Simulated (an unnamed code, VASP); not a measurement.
## One calculation of SrSc3Zn, two programs

File INCAR:

```
  ALGO = Normal
  EDIFF = 1E-6
  EDIFFG = -0.01
  ENCUT = 600
  GGA = PE
  IBRION = 2
  ISIF = 3
  ISMEAR = 0
  LASPH = True
  LCHARG = False
  LREAL = False
  LWAVE = False
  NELM = 100
  NSW = 100
  PREC = Accurate
  SIGMA = 0.1
```

KPOINTS

```
k-points
0
Gamma
  8 8 8
```

Contents of POSCAR:

```
SrSc3Zn
1.0
    5.1893024062      0.0000000000      0.0000000000
    0.0000000000      5.1893024062      0.0000000000
    0.0000000000      0.0000000000      5.1893024062
Sr Sc Zn
1 3 1
Direct
    0.5000000000      0.5000000000      0.5000000000
    0.5000000000      0.5000000000      0.0000000000
    0.0000000000      0.5000000000      0.5000000000
    0.5000000000      0.0000000000      0.5000000000
    0.0000000000      0.0000000000      0.0000000000
```

Input for the unnamed code:

```yaml
crystal:
  lattice:
    - [5.1893024062, 0.0, 0.0]
    - [0.0, 5.1893024062, 0.0]
    - [0.0, 0.0, 5.1893024062]
  atoms:
    - { symbol: Sr, position: [0.5, 0.5, 0.5] }
    - { symbol: Sc, position: [0.5, 0.5, 0.0] }
    - { symbol: Sc, position: [0.0, 0.5, 0.5] }
    - { symbol: Sc, position: [0.5, 0.0, 0.5] }
    - { symbol: Zn, position: [0.0, 0.0, 0.0] }
basis:
  ecutwfc: 420
kpoints:
  mp_grid: { grid: [8, 8, 8] }
hamiltonian:
  xc: pbe
scf:
  occupations: { method: gaussian, width: 0.1 }
output:
  forces: true
  stress: true
  eigenvalues: true
  write_density: true
  write_potential: true
  elf: true
  volumetric_format: npy
relax:
  adjacent_minimum: "off"
  f_tol: 0.01
  max_steps: 80
  cell: { stress_tol: 0.05 }
```

Change from the starting cell: species swapped into the NaWO3 type (Pm-3m, No. 221).

Alike in both runs: task relaxation of cell and atoms; functional PBE; k mesh 8 × 8 × 8; occupations gaussian, width 0.1 eV; no spin polarisation.

```csv
,VASP,unnamed code
version,VASP 6.6.1,unnamed code
potentials or method,"VASP PAW PBE potentials, release 64 (Sr_sv, Sc_sv, Zn), cutoff 600 eV","scalar-relativistic, plane waves, PAW"
valence electrons in the cell,55,55
```

|  | VASP | unnamed code | unnamed code less VASP |
| --- | --- | --- | --- |
| gap on the k mesh at the Fermi level, each at its own relaxed structure (eV) | none | none | - |
| relaxed volume (Å³/atom) | 29.49 | 29.13 | -0.363 |
| relaxed cell length with the largest relative difference (Å) | 5.283 | 5.262 | -0.0218 |

A gap of «none» marks a metal or a gap that the smearing closes.

Cost of the runs:

|  | unnamed code | VASP |
| --- | --- | --- |
| wall time | 53 s | not given |
| run on | 1 thread | 1 core |
| processor | Arm Neoverse V1 | Intel Xeon Platinum 8488C (Sapphire Rapids) |
| launch command | `dft run input.yaml --threads 1 --pin off --max-ram 2560MiB --backend cpu --events-out ev --progress --plain --runs-dir out` | `mpirun -np 1 vasp_std > vasp.out` |

Each time is that of a single run on a shared host, so it is rough. The unnamed code's time covers its whole relaxation, of 4 steps. The unnamed code was a development build. These times show the scale of the cost.
